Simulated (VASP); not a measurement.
# Ti3N3O in VASP: single point with PBE

Aim: the single point of Ti3N3O with PBE.

Everything below comes from runs of VASP 6.6.1. Logs are shortened: lines on timing, memory, paths and dates and some standing lists are left out, and cuts for length are marked.

### 1 The cell of the first run

The cell holds a slab with vacuum, 7 atoms: a = 3.003 Å, b = 3.003 Å, c = 19.758 Å, α = 90.00°, β = 90.00°, γ = 90.00°.

### 2 Single point, PBE

INCAR reads:

```
SYSTEM = Ti3N3O
ALGO = Normal
DIPOL = 0.5 0.5 0.332
EDIFF = 1E-6
ENCUT = 520
GGA = PE
GGA_COMPAT = .FALSE.
IDIPOL = 3
ISIF = 2
ISMEAR = 0
LASPH = .TRUE.
LCHARG = .TRUE.
LDIPOL = .TRUE.
LELF = .TRUE.
LREAL = .FALSE.
LVACPOTAV = .TRUE.
LVHAR = .TRUE.
LWAVE = .FALSE.
NBANDS = 38
NELM = 120
NELMDL = -8
PREC = Accurate
SIGMA = 0.1
```

KPOINTS reads:

```
k-points
0
G
  9 9 1
  0 0 0
```

POSCAR reads:

```
Ti3N3O
1.0
    3.0028555065      0.0000000000      0.0000000000
    0.0000000000      3.0028555065      0.0000000000
    0.0000000000      0.0000000000     19.7584945265
Ti N O
3 3 1
Direct
    0.5000000000      0.5000000000      0.2024445736
    0.0000000000      0.0000000000      0.3072496201
    0.5000000000      0.5000000000      0.4076776418
    0.0000000000      0.0000000000      0.2024445736
    0.5000000000      0.5000000000      0.3055678856
    0.0000000000      0.0000000000      0.4179718508
    0.1250000000      0.3750000000      0.4805640669
```

Potentials or basis: VASP PAW PBE potentials, release 64 (Ti_sv, N, O).

Run with:

```
> cat potpaw_PBE.64/Ti_sv/POTCAR potpaw_PBE.64/N/POTCAR potpaw_PBE.64/O/POTCAR > POTCAR
> mpirun -np 1 vasp_std > vasp.out
```

OUTCAR:

```text
SYSTEM = Ti3N3O
   EDIFF = 1E-6
   ENCUT = 520
   GGA = PE
   ISIF = 2
   ISMEAR = 0
   LASPH = .TRUE.
   LREAL = .FALSE.
   NELM = 120
   NELMDL = -8
   PREC = Accurate

 ion  position               nearest neighbor table
   1  0.500  0.500  0.202-   5 2.04   4 2.12   4 2.12   4 2.12   4 2.12
   2  0.000  0.000  0.307-   4 2.07   5 2.12   5 2.12   5 2.12   5 2.12   6 2.19   3 2.91   3 2.91
                             3 2.91   3 2.91
   3  0.500  0.500  0.408-   7 1.87   5 2.02   6 2.13   6 2.13   6 2.13   6 2.13   7 2.40   2 2.91
                             2 2.91   2 2.91   2 2.91
   4  0.000  0.000  0.202-   2 2.07   1 2.12   1 2.12   1 2.12   1 2.12
   5  0.500  0.500  0.306-   3 2.02   1 2.04   2 2.12   2 2.12   2 2.12   2 2.12
   6  0.000  0.000  0.418-   7 1.71   3 2.13   3 2.13   3 2.13   3 2.13   2 2.19
   7  0.125  0.375  0.481-   6 1.71   3 1.87   3 2.40

  LATTYP: Found a simple tetragonal cell.
 ALAT       =     3.0028555065
 C/A-ratio  =     6.5799018580

  Lattice vectors:

 A1 = (   3.0028555065,   0.0000000000,   0.0000000000)
 A2 = (   0.0000000000,   3.0028555065,   0.0000000000)
 A3 = (   0.0000000000,   0.0000000000,  19.7584945265)

Analysis of symmetry for initial positions (statically):
=====================================================================
 Subroutine PRICEL returns:
 Original cell was already a primitive cell.

 Routine SETGRP: Setting up the symmetry group for a
 simple tetragonal supercell.

 Subroutine GETGRP returns: Found  1 space group operations
 (whereof  1 operations were pure point group operations)
 out of a pool of 16 trial point group operations.

The static configuration has the point symmetry C_1 .

Analysis of symmetry for dynamics (positions and initial velocities):
=====================================================================
 Subroutine PRICEL returns:
 Original cell was already a primitive cell.

 Routine SETGRP: Setting up the symmetry group for a
 simple tetragonal supercell.

 Subroutine GETGRP returns: Found  1 space group operations
 (whereof  1 operations were pure point group operations)
 out of a pool of 16 trial point group operations.

The dynamic configuration has the point symmetry C_1 .

 Subroutine INISYM returns: Found  1 space group operations
 (whereof  1 operations are pure point group operations),
 and found     1 'primitive' translations

----------------------------------------------------------------------------------------

                                     Primitive cell

  volume of cell :     178.1651

  direct lattice vectors                    reciprocal lattice vectors
     3.002855506  0.000000000  0.000000000     0.333016357  0.000000000  0.000000000
     0.000000000  3.002855506  0.000000000     0.000000000  0.333016357  0.000000000
     0.000000000  0.000000000 19.758494527     0.000000000  0.000000000  0.050611143

  length of vectors
     3.002855506  3.002855506 19.758494527     0.333016357  0.333016357  0.050611143

  position of ions in fractional coordinates (direct lattice)
     0.500000000  0.500000000  0.202444574
     0.000000000  0.000000000  0.307249620
     0.500000000  0.500000000  0.407677642
     0.000000000  0.000000000  0.202444574
     0.500000000  0.500000000  0.305567886
     0.000000000  0.000000000  0.417971851
     0.125000000  0.375000000  0.480564067

  ion indices of the primitive-cell ions
   primitive index   ion index
                 1           1
                 2           2
                 3           3
                 4           4
                 5           5
                 6           6
                 7           7

----------------------------------------------------------------------------------------

 KPOINTS: k-points

Automatic generation of k-mesh.
 Grid dimensions read from file:
 generate k-points for:    9    9    1

 Generating k-lattice:

  Cartesian coordinates                     Fractional coordinates (reciprocal lattice)
     0.037001817  0.000000000  0.000000000     0.111111111  0.000000000  0.000000000
     0.000000000  0.037001817  0.000000000     0.000000000  0.111111111  0.000000000
     0.000000000  0.000000000  0.050611143     0.000000000  0.000000000  1.000000000

  Length of vectors
     0.037001817  0.037001817  0.050611143

  Shift w.r.t. Gamma in fractional coordinates (k-lattice)
     0.000000000  0.000000000  0.000000000

 Subroutine IBZKPT returns following result:
 ===========================================

 Found     41 irreducible k-points:

 Following reciprocal coordinates:
            Coordinates               Weight
  0.000000  0.000000  0.000000      1.000000
  0.111111  0.000000  0.000000      2.000000
  0.000000  0.111111  0.000000      2.000000
  0.222222  0.000000  0.000000      2.000000
  0.000000  0.222222  0.000000      2.000000
  0.333333  0.000000  0.000000      2.000000
[... 16 lines left out ...]
  0.111111  0.444444  0.000000      2.000000
  0.222222  0.222222  0.000000      2.000000
 [... further k-points ...]
   k-points           NKPTS =     41   k-points in BZ     NKDIM =     41   number of bands    NBANDS=     38
   number of dos      NEDOS =    301   number of ions     NIONS =      7
   total plane-waves  NPLWV =  86400
   dimension x,y,z NGX =    24 NGY =   24 NGZ =  150
   dimension x,y,z NGXF=    48 NGYF=   48 NGZF=  300
   ions per type =               3   3   1
   NGX,Y,Z   is equivalent  to a cutoff of  13.29, 13.29, 12.62 a.u.
   NGXF,Y,Z  is equivalent  to a cutoff of  26.57, 26.57, 25.24 a.u.
 SYSTEM =  Ti3N3O
   PREC   = accura    normal or accurate (medium, high low for compatibility)
   ISTART =      0    job   : 0-new  1-cont  2-samecut
   ICHARG =      2    charge: 1-file 2-atom 10-const
   ISPIN  =      1    spin polarized calculation?
   LNONCOLLINEAR =      F non collinear calculations
   LSORBIT =      F    spin-orbit coupling
   LASPH  =      T    aspherical Exc in radial PAW
   ENCUT  =  520.0 eV  38.22 Ry    6.18 a.u.   5.58  5.58 36.74*2*pi/ulx,y,z
   NELM   =    120;   NELMIN=  2; NELMDL= -8     # of ELM steps
   EDIFF  = 0.1E-05   stopping-criterion for ELM
   LREAL  =      F    real-space projection
   EDIFFG = 0.1E-04   stopping-criterion for IOM
   NSW    =      0    number of steps for IOM
   IBRION =     -1    ionic relax: 0-MD 1-quasi-New 2-CG
   NFREE  =      0    steps in history (QN), initial steepest desc. (CG)
   ISIF   =      2    stress and relaxation
   ISYM   =      2    0-nonsym 1-usesym 2-fastsym
   POTIM  = 0.5000    time-step for ionic-motion
   TEBEG  =    0.0;   TEEND  =   0.0 temperature during run
   PSTRESS=    0.0 pullay stress
   NELECT =      57.0000    total number of electrons
   NUPDOWN=      -1.0000    fix difference up-down
   EMIN   =  10.00;   EMAX   =-10.00  energy-range for DOS
   EFERMI =   0.00;   METHOD = LEGACY
   ISMEAR =     0;   SIGMA  =   0.10  broadening in eV -4-tet -1-fermi 0-gaus
   EFERMI_NEDOS =   21; number of points for ismear=-14 and -15
   IALGO  =     38    algorithm
   IMIX   =      4    mixing-type and parameters
     AMIX     =   0.40;   BMIX     =  1.00
     AMIX_MAG =   1.60;   BMIX_MAG =  1.00
  volume/ion in A,a.u.               =      25.45       171.76
  Fermi-wavevector in a.u.,A,eV,Ry     =   1.119676  2.115880 17.057262  1.253673
  Thomas-Fermi vector in A             =   2.256316
   LORBIT       =      0    0 simple, 1 ext, 2 COOP (PROOUT), +10 PAW based schemes
   GGA     = PE    functional components
   LHFCALC =     F    Hartree Fock is set to
   AEXX    =    0.0000 exact exchange contribution
   IVDW    =     0    specifies the selected vdW correction
   LEPSILON=     F    determine dielectric tensor
   LRPA    =     F    only Hartree local field effects (RPA)
 non-spin polarized calculation
 Gauss-broadening in eV      SIGMA  =   0.10
  energy-cutoff  :      520.00
  volume of cell :      178.17
 maximum number of plane-waves:      4826
   NGX = 11   NGY = 11   NGZ = 73

 dipolmoment           0.000000      0.000000     -0.464482 electrons x Angstroem

 number of electron      56.9999998 magnetization

 dipolmoment           0.000000      0.000000      0.229523 electrons x Angstroem

 Free energy of the ion-electron system (eV)
  ---------------------------------------------------
  ext. energy  EPLUGINS =         0.00000000
  ---------------------------------------------------
  free energy    TOTEN  =       -61.75388676 eV

  energy without entropy =      -61.73408535  energy(sigma->0) =      -61.74398606

 E-fermi :   0.9068     XC(G=0):  -5.4687

 val. band max:        0.8994773039   @ k =   0.1111   0.4444   0.0000
 cond. band min:       0.9340473061   @ k =  -0.3333   0.3333   0.0000
 fundamental gap:      0.0345700022
 Fermi energy:         0.9067813668

 k-point     1 :       0.0000    0.0000    0.0000
  band No.  band energies     occupation
      1     -56.9848      2.00000
      2     -56.7209      2.00000
      3     -56.6277      2.00000
      4     -33.4581      2.00000
      5     -33.1383      2.00000
      6     -33.0939      2.00000
[... 30 lines left out ...]
     37       2.6172      0.00000
     38       2.6943      0.00000

 k-point     2 :       0.1111    0.0000    0.0000
  band No.  band energies     occupation
      1     -56.9807      2.00000
      2     -56.7147      2.00000
      3     -56.6267      2.00000
      4     -33.4549      2.00000
      5     -33.1731      2.00000
      6     -33.0948      2.00000
[... 30 lines left out ...]
     37       2.8651      0.00000
     38       3.0244      0.00000

 k-point     3 :       0.0000    0.1111    0.0000
  band No.  band energies     occupation
      1     -56.9807      2.00000
      2     -56.7148      2.00000
      3     -56.6268      2.00000
      4     -33.4544      2.00000
      5     -33.1722      2.00000
      6     -33.1003      2.00000
[... 30 lines left out ...]
     37       2.9152      0.00000
     38       3.0408      0.00000

 k-point     4 :       0.2222    0.0000    0.0000
  band No.  band energies     occupation
      1     -56.9701      2.00000
      2     -56.6979      2.00000
      3     -56.6250      2.00000
      4     -33.4552      2.00000
      5     -33.2617      2.00000
      6     -33.1492      2.00000
[... 30 lines left out ...]
     37       3.4012      0.00000
     38       3.6843      0.00000
[... 703 lines left out ...]
      4     -33.4958      2.00000
      5     -33.4200      2.00000
      6     -33.2998      2.00000
[... 30 lines left out ...]
     37       3.4980      0.00000
     38       3.9901      0.00000

 k-point    23 :       0.1111    0.4444    0.0000
  band No.  band energies     occupation
      1     -56.9466      2.00000
      2     -56.6531      2.00000
      3     -56.6297      2.00000
      4     -33.4775      2.00000
      5     -33.4229      2.00000
      6     -33.2640      2.00000
[... 30 lines left out ...]
     37       3.5576      0.00000
     38       3.8307      0.00000

 k-point    24 :       0.2222    0.2222    0.0000
  band No.  band energies     occupation
      1     -56.9563      2.00000
      2     -56.6775      2.00000
      3     -56.6203      2.00000
      4     -33.4358      2.00000
      5     -33.2539      2.00000
      6     -33.1736      2.00000
[... 30 lines left out ...]
     37       3.3389      0.00000
     38       3.4484      0.00000

 [... further k-points ...]

------------------------ aborting loop because EDIFF is reached ----------------------------------------

  FORCE on cell =-STRESS in cart. coord.  units (eV):
  Direction    XX          YY          ZZ          XY          YZ          ZX
  --------------------------------------------------------------------------------------
  -------------------------------------------------------------------------------------
  Total       -2.2928814      2.7451706      1.6409702     -0.2561113     -2.4204404     -1.5703155
  in kB      -20.6190884     24.6863679     14.7566769     -2.3031200    -21.7661821    -14.1213028
  external PRESSURE =       6.2746521 kB  Pullay stress =       0.0000000 kB

 VOLUME and BASIS-vectors are now :
 -----------------------------------------------------------------------------
  energy-cutoff  :      520.00
  volume of cell :      178.17
      direct lattice vectors                 reciprocal lattice vectors
     3.002855506  0.000000000  0.000000000     0.333016357  0.000000000  0.000000000
     0.000000000  3.002855506  0.000000000     0.000000000  0.333016357  0.000000000
     0.000000000  0.000000000 19.758494527     0.000000000  0.000000000  0.050611143

 POSITION                                       TOTAL-FORCE (eV/Angst)
 -----------------------------------------------------------------------------------
      1.50143      1.50143      4.00000         0.049956     -0.079136      1.552416
      0.00000      0.00000      6.07079         0.186023      0.301228     -0.195667
      1.50143      1.50143      8.05510         0.812734      0.197014      2.611369
      0.00000      0.00000      4.00000        -0.098272     -0.021185     -1.516601
      1.50143      1.50143      6.03756         0.005451      0.050627     -0.820684
      0.00000      0.00000      8.25849         0.007635      1.198010     -1.735685
      0.37536      1.12607      9.49522        -0.963527     -1.646558      0.104852
 -----------------------------------------------------------------------------------
    total drift:                               -0.000011     -0.000009      0.000883

  FREE ENERGIE OF THE ION-ELECTRON SYSTEM (eV)
  ---------------------------------------------------
  free  energy   TOTEN  =       -61.7538867643 eV

  energy  without entropy=      -61.7340853507  energy(sigma->0) =      -61.74398606

 vacuum level on the upper side and lower side of the slab         7.705         3.099
```

Run time: 9.4 min. Hardware: 1 thread of Intel Xeon Platinum 8259CL at 2.50GHz (Skylake/Cascade Lake), shared host; peak memory 0.42 GiB.

What came out:

| Quantity | Value |
| --- | --- |
| Free energy | -61.7539 eV |
| Largest force | 2.742 eV/Å |
| Band gap on the k mesh | zero (an odd number of electrons rules out a gap without spin polarisation) |

Forces in eV/Å, atoms in the order of the input:
```
Ti   0.050 -0.079  1.552
Ti   0.186  0.301 -0.196
Ti   0.813  0.197  2.611
N   -0.098 -0.021 -1.517
N    0.005  0.051 -0.821
N    0.008  1.198 -1.736
O   -0.964 -1.647  0.105
```

Levels at points of the mesh, in eV from the Fermi level:
```csv
k point,band 27,band 28,band 29,band 30,band 31,band 32
"(0.00, 0.00, 0.00)",-2.31,-1.69,-1.24,-0.34,0.13,0.29
```

Caveat: an odd number of electrons without spin polarisation forces a metal; a magnetic or distorted state may lie lower.

The gap in the log of VASP goes by the Fermi energy; the results here count the filled bands.